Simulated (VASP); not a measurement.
# TiGa3Se2 (P6/mmm) in VASP: a series of runs, part 2 of 2

VASP 6.6.1.

### Step 3. Single point, PBE, collinear spin

This run uses another cell than the first one, of 33.16 Å³/atom.

File INCAR:

```
SYSTEM = TiGa3Se2
PREC     = Accurate       ! precision mode
ENCUT    = 500            ! plane-wave cutoff, eV
EDIFF    = 1E-6           ! SCF threshold, eV
ISMEAR   = 0              ! smearing method
SIGMA    = 0.2            ! smearing width, eV
LREAL    = .False.        ! projectors in reciprocal space
LASPH    = .True.         ! aspherical terms in the spheres
NELM     = 200            ! most SCF steps
ALGO     = Normal         ! electronic algorithm
ISIF     = 2              ! what is computed and relaxed
LWAVE    = .False.        ! write WAVECAR
LCHARG   = .False.        ! write CHGCAR
ISPIN    = 2              ! spin polarisation
MAGMOM   = 1 0 0 0 0 0    ! initial moments
LORBIT   = 11             ! projections on sites
LMAXMIX  = 4              ! l up to which the mixer works
GGA      = PE             ! functional
NBANDS   = 44             ! bands
GGA_COMPAT= .False.
```

File KPOINTS:

```
Automatic mesh
0
Gamma
  5 5 2
  0 0 0
```

File POSCAR:

```
TiGa3Se2
1.0
    4.7054466872      0.0000000000      0.0000000000
   -2.3527233436      4.0750363673      0.0000000000
    0.0000000000      0.0000000000     10.3745388690
Ti Ga Se
1 3 2
Direct
    0.0000000000      0.0000000000      0.0000000000
    0.3333333333      0.6666666667      0.0000000000
    0.6666666667      0.3333333333      0.0000000000
    0.0000000000      0.0000000000      0.5000000000
    0.0000000000      0.0000000000      0.2272940789
    0.0000000000      0.0000000000      0.7727059211
```

Potentials or basis: VASP PAW PBE potentials, release 64 (Ti_sv, Ga_d, Se).

Run with:

```bash
> cat potpaw_PBE.64/Ti_sv/POTCAR potpaw_PBE.64/Ga_d/POTCAR potpaw_PBE.64/Se/POTCAR > POTCAR
> mpirun -np 1 vasp_std > vasp.out
```

OUTCAR:

```text
SYSTEM = TiGa3Se2
   PREC = Accurate
   ENCUT = 500
   EDIFF = 1E-6
   ISMEAR = 0
   LREAL = .False.
   LASPH = .True.
   NELM = 200
   ISIF = 2
   ISPIN = 2
   LORBIT = 11
   GGA = PE

 ion  position               nearest neighbor table
   1  0.000  0.000  0.000-   5 2.36   6 2.36   2 2.72   3 2.72   3 2.72   2 2.72   3 2.72   2 2.72

   2  0.333  0.667  0.000-   1 2.72   3 2.72   3 2.72   1 2.72   1 2.72   3 2.72
   3  0.667  0.333  0.000-   2 2.72   1 2.72   2 2.72   1 2.72   1 2.72   2 2.72
   4  0.000  0.000  0.500-   5 2.83   6 2.83
   5  0.000  0.000  0.227-   1 2.36   4 2.83
   6  0.000  0.000  0.773-   1 2.36   4 2.83

  LATTYP: Found a hexagonal cell.
 ALAT       =     4.7054466872
 C/A-ratio  =     2.2047936272

  Lattice vectors:

 A1 = (   4.7054466872,   0.0000000000,   0.0000000000)
 A2 = (  -2.3527233436,   4.0750363673,   0.0000000000)
 A3 = (   0.0000000000,   0.0000000000,  10.3745388690)

Analysis of symmetry for initial positions (statically):
=====================================================================
 Subroutine PRICEL returns:
 Original cell was already a primitive cell.
[... 1117 lines left out ...]
  Total        0.6389952      0.6389952      0.5082496      0.0000000      0.0000000      0.0000000
  in kB        5.1464410      5.1464410      4.0934218      0.0000000      0.0000000      0.0000000
  external PRESSURE =       4.7954346 kB  Pullay stress =       0.0000000 kB

 VOLUME and BASIS-vectors are now :
 -----------------------------------------------------------------------------
  energy-cutoff  :      500.00
  volume of cell :      198.93
      direct lattice vectors                 reciprocal lattice vectors
     4.705446687  0.000000000  0.000000000     0.212519675  0.122698291  0.000000000
    -2.352723344  4.075036367  0.000000000     0.000000000  0.245396583  0.000000000
     0.000000000  0.000000000 10.374538869     0.000000000  0.000000000  0.096389826

 POSITION                                       TOTAL-FORCE (eV/Angst)
 -----------------------------------------------------------------------------------
      0.00000      0.00000      0.00000         0.000000      0.000000      0.000000
     -0.00000      2.71669      0.00000        -0.000000      0.000000     -0.000000
      2.35272      1.35835      0.00000         0.000000     -0.000000      0.000000
      0.00000      0.00000      5.18727         0.000000      0.000000      0.000000
      0.00000      0.00000      2.35807         0.000000     -0.000000      0.062975
      0.00000      0.00000      8.01647         0.000000      0.000000     -0.062975
 -----------------------------------------------------------------------------------
    total drift:                               -0.000000      0.000000      0.000000

  FREE ENERGIE OF THE ION-ELECTRON SYSTEM (eV)
  ---------------------------------------------------
  free  energy   TOTEN  =       -24.0297693060 eV

  energy  without entropy=      -23.9680582898  energy(sigma->0) =      -23.99891380

 total charge

# of ion       s       p       d       tot
------------------------------------------
    1        2.213   6.155   1.996  10.363
    2        1.005   0.605   9.953  11.564
    3        1.005   0.605   9.953  11.564
    4        1.231   0.212   9.935  11.378
    5        1.472   2.327   0.016   3.815
    6        1.472   2.327   0.016   3.815
--------------------------------------------------
tot          8.398  12.230  31.869  52.498

 magnetization (x)

# of ion       s       p       d       tot
------------------------------------------
    1        0.000   0.000   0.000   0.000
    2       -0.000   0.000   0.000   0.000
    3       -0.000   0.000   0.000   0.000
    4       -0.000   0.000  -0.000   0.000
    5       -0.000  -0.000   0.000  -0.000
    6       -0.000  -0.000   0.000  -0.000
--------------------------------------------------
tot          0.000  -0.000   0.000   0.000
```

stdout:

```text
POSCAR found type information on POSCAR TiGaSe
 POSCAR found :  3 types and       6 ions
 scaLAPACK will be used
 LDA part: xc-table for (Slater+PW92), standard interpolation
 POSCAR, INCAR and KPOINTS ok, starting setup
 FFT: planning ... GRIDC
 FFT: planning ... GRID_SOFT
 FFT: planning ... GRID
 WAVECAR not read
 entering main loop
```

Run time: 5.2 min. Hardware: 1 thread of Oxide Virtual Turin-like, shared host; peak memory 0.42 GiB.

What came out:

* Free energy: -24.0298 eV
* Pressure: 0.5 GPa
* Largest force: 0.063 eV/Å
* Net moment: 0.00 μB per cell
* Valence electrons inside the program's atomic spheres: Ti 10.36; Ga 11.56, 11.38 (each value once); Se 3.81

Forces on the atoms (eV/Å):
```
Ti   0.000  0.000  0.000
Ga   0.000  0.000  0.000
Ga   0.000  0.000  0.000
Ga   0.000  0.000  0.000
Se   0.000  0.000  0.063
Se   0.000  0.000 -0.063
```

Levels at points of the mesh, in eV from the Fermi level:
Spin up:
| k point | band 27 | band 28 | band 29 | band 30 | band 31 | band 32 | band 33 | band 34 | band 35 | band 36 |
| --- | --- | --- | --- | --- | --- | --- | --- | --- | --- | --- |
| (0.00, 0.00, 0.00) | -2.01 | -1.77 | -1.77 | -1.41 | -1.41 | -0.94 | 0.25 | 1.73 | 1.73 | 2.54 |
| (0.00, 0.00, 0.50) | -1.80 | -1.80 | -1.69 | -1.35 | -1.35 | -0.94 | 1.02 | 1.51 | 1.51 | 2.29 |
Spin down:
```
           k point  band 29  band 30  band 31  band 32  band 33  band 34
(0.00, 0.00, 0.00)    -1.77    -1.41    -1.41    -0.94     0.25     1.73
(0.00, 0.00, 0.50)    -1.69    -1.35    -1.35    -0.94     1.02     1.51
```
